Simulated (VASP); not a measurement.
**PbS: vibrations by perturbation theory with PBE**

System: PbS, a sheet with vacuum.

```
Pb S
1.0
     4.24658    0.00000    0.00000
     0.00000    4.24658    0.00000
     0.00000    0.00000   30.91340
Pb S
2 2
Direct
  0.00000 0.50000 0.24562
  0.50000 0.00000 0.33666
  0.00000 0.50000 0.33270
  0.50000 0.00000 0.24957
```

```
Program                : VASP 6.6.1
Task                   : vibrations by perturbation theory
Functional             : PBE
Potentials or basis    : VASP PAW PBE potentials, release 64 (Pb_d, S)
Cutoff                 : 520 eV
k mesh                 : 6 × 6 × 1
Occupations            : gaussian, width 0.01 eV
Spin                   : no spin polarisation
Dipole correction      : no
Further INCAR settings : ALGO = Normal; EDIFF = 1e-08; NELMDL = -8; IBRION = 8; NSW = 1
```

- Highest phonon frequency at Γ, LO-TO splitting left out: 260 cm⁻¹

Phonon frequencies in cm⁻¹ (negative: imaginary):
```csv
q point,frequencies
"(0.000, 0.000, 0.000)",0 0 0 34 34 37 37 63 140 140 205 260
```

Wall time 39 min on 1 thread of Intel(R) Xeon(R) 6975P-C (Granite Rapids) (shared host), peak memory 1 GiB.
